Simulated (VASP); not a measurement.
Here is a VASP 6.6.1 calculation.

Contents of INCAR:

```
PREC = Accurate
ENCUT = 600
EDIFF = 1E-7
ISMEAR = -1
SIGMA = 0.05
LREAL = F
LASPH = T
NELM = 200
ALGO = Normal
ISIF = 3
LWAVE = F
LCHARG = F
ISPIN = 2
MAGMOM = 3 3 3 3 0 0 0 0 0 0
LORBIT = 11
LMAXMIX = 4
GGA = RE
IVDW = 12
IBRION = 2
NSW = 60
EDIFFG = -0.01
GGA_COMPAT = F
NELMIN = 4
KPAR = 4
```

The input KPOINTS:

```
Automatic mesh
0
Gamma
  7 7 7
```

The input POSCAR:

```
Fe2O3
1.0
    2.5190000000      1.4543453281      4.5906666667
   -2.5190000000      1.4543453281      4.5906666667
    0.0000000000     -2.9086906562      4.5906666667
Fe O
4 6
Direct
    0.3553000000      0.3553000000      0.3553000000
    0.1447000000      0.1447000000      0.1447000000
    0.6447000000      0.6447000000      0.6447000000
    0.8553000000      0.8553000000      0.8553000000
    0.5559000000      0.2500000000      0.9441000000
    0.2500000000      0.9441000000      0.5559000000
    0.9441000000      0.5559000000      0.2500000000
    0.4441000000      0.7500000000      0.0559000000
    0.7500000000      0.0559000000      0.4441000000
    0.0559000000      0.4441000000      0.7500000000
```

Potentials or basis: VASP PAW PBE potentials, release 64 (Fe, O).

Run with:

```sh
$ cat potpaw_PBE.64/Fe/POTCAR potpaw_PBE.64/O/POTCAR > POTCAR
$ mpirun -np 4 vasp_std > vasp.out
```

Question: Estimate the site moments.

Answer: Fe +0.94; O +0.03 μB.

Question: Estimate the band gap on the k mesh.

Answer: Zero (filled and empty bands overlap).

Question: Predict the space group after relaxing (to 0.1 Å).

Answer: R-3c (No. 167).

The path:
| step | energy change (eV) | largest force (eV/Å) | pressure (GPa) | volume (Å³) |
| --- | --- | --- | --- | --- |
| 1 | 0.0000 | 0.8266 | -4.43 | 100.91 |
| 2 | -0.2666 | 0.8530 | -7.86 | 96.89 |
| 3 | -0.9756 | 0.9574 | 6.60 | 85.46 |
| 4 | -0.9683 | 0.2744 | -9.17 | 90.59 |
| 5 | -1.0672 | 0.2923 | -2.43 | 88.13 |
| 6 | -1.0684 | 0.3106 | -1.58 | 87.86 |
| 7 | -1.0579 | 0.0105 | 7.59 | 84.72 |
| 8 | -1.0938 | 0.1757 | 2.40 | 86.40 |
| 9 | -1.0990 | 0.2584 | -1.76 | 87.54 |
| 10 | -1.1107 | 0.0840 | 0.05 | 87.01 |
| 11 | -1.1141 | 0.0308 | -0.27 | 87.14 |
| 12 | -1.1145 | 0.0156 | -0.45 | 87.20 |
| 13 | -1.1144 | 0.0254 | 0.68 | 86.83 |
| 14 | -1.1148 | 0.0203 | 0.06 | 87.04 |
| 15 | -1.1149 | 0.0070 | 0.04 | 87.03 |

Caveat: the PAW data sets were made with another functional, which shifts forces and pressure a little; semilocal functionals often make such compounds metallic where correlation or magnetic order opens a gap, which also shifts bond lengths; the run started ferromagnetic, and an antiferromagnetic order may lie lower in energy. With open d or f shells a metallic result of revPBE can be an artefact of self-interaction; +U or a hybrid may open a gap.

Timing: the revPBE+D3(BJ) cell relaxation behind this (10 atoms in its input) took 88 min on 4 MPI ranks of virtual AMD Turin. The host was shared with other jobs.
